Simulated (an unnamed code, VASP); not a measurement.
## Ta in VASP and in the unnamed code

Contents of INCAR:

```
SYSTEM = Ta
ALGO = Normal
EDIFF = 1E-6
ENCUT = 520
GGA = PE
ISIF = 2
ISMEAR = -1
LASPH = .TRUE.
LCHARG = .TRUE.
LELF = .TRUE.
LREAL = .FALSE.
LVHAR = .TRUE.
LWAVE = .FALSE.
NBANDS = 18
NELM = 100
PREC = Accurate
SIGMA = 0.08
```

The input KPOINTS:

```
k-points
0
G
  15 15 8
  0 0 0
```

The input POSCAR:

```
Ta
1.0
    2.5888443857      0.0000000000      0.0000000000
   -1.2944221928      2.2420050044      0.0000000000
    0.0000000000      0.0000000000      4.5203452259
Ta
2
Direct
    0.3333333333      0.6666666667      0.2500000000
    0.6666666667      0.3333333333      0.7500000000
```

Input for the unnamed code:

```yaml
crystal:
  lattice:
    - [2.5888443857, 0.0, 0.0]
    - [-1.2944221928, 2.2420050044, 0.0]
    - [0.0, 0.0, 4.5203452259]
  atoms:
    - { symbol: Ta, position: [0.3333333333, 0.6666666667, 0.25] }
    - { symbol: Ta, position: [0.6666666667, 0.3333333333, 0.75] }
kpoints:
  mp_grid: { grid: [15, 15, 8] }
  band_path:
    path:
      - [0.0, 0.0, 0.0]
      - [0.5, 0.0, 0.0]
      - [0.3333333333, 0.3333333333, 0.0]
      - [0.0, 0.0, 0.0]
      - [0.0, 0.0, 0.5]
      - [0.5, 0.0, 0.5]
      - [0.3333333333, 0.3333333333, 0.5]
      - [0.0, 0.0, 0.5]
      - [0.5, 0.0, 0.5]
    npoints: 8
scf:
  occupations: { method: fermi_dirac, width: 0.08 }
hamiltonian:
  xc: pbe
  pseudopotentials: { kind: all_electron, lapw: { basis_error: 0.001 } }
output:
  forces: true
  stress: true
  eigenvalues: true
  populations: true
  dos: { projected: true, de: 0.2, e_range: [-14, 8] }
```

Change from the starting cell: volume scaled by 0.7, LAPW.

Alike in both runs: task single point; functional PBE; k mesh 15 × 15 × 8; occupations fermi-dirac, width 0.08 eV; no spin polarisation.

|  | VASP | unnamed code |
| --- | --- | --- |
| version | VASP 6.6.1 | unnamed code |
| potentials or method | VASP PAW PBE potentials, release 64 (Ta_pv), cutoff 520 eV | all-electron LAPW, scalar-relativistic |

The unnamed code gave:

| Item | Value |
| --- | --- |
| pressure (GPa) | 127.6 |
| traceless stress, the component that is largest in VASP (GPa) | 0.11 |

Problem. What did VASP give for the same quantities?

Solution. Pressure (GPa): 130.9; traceless stress, the component that is largest in VASP (GPa): -0.27.

Both programs put the cell under a high pressure, so it lies far from rest at this level. The unnamed code ran all-electron here, and VASP with PAW potentials.

Spin-orbit coupling is off throughout. Noted on VASP's run: the cell as given lies far from equilibrium.

Run times:

- unnamed code: 37 s of wall time on 1 thread of an Intel Xeon 6975P-C (Granite Rapids), started by `dft run input.yaml --threads 1 --pin off --max-ram 2048MiB --backend cpu --events-out ev --progress --plain --runs-dir out`.

Each time is that of a single run on a host shared with other jobs, which can slow it. A run may also have computed things that aren't shown. The unnamed code was a development build. These times show the scale of the cost.
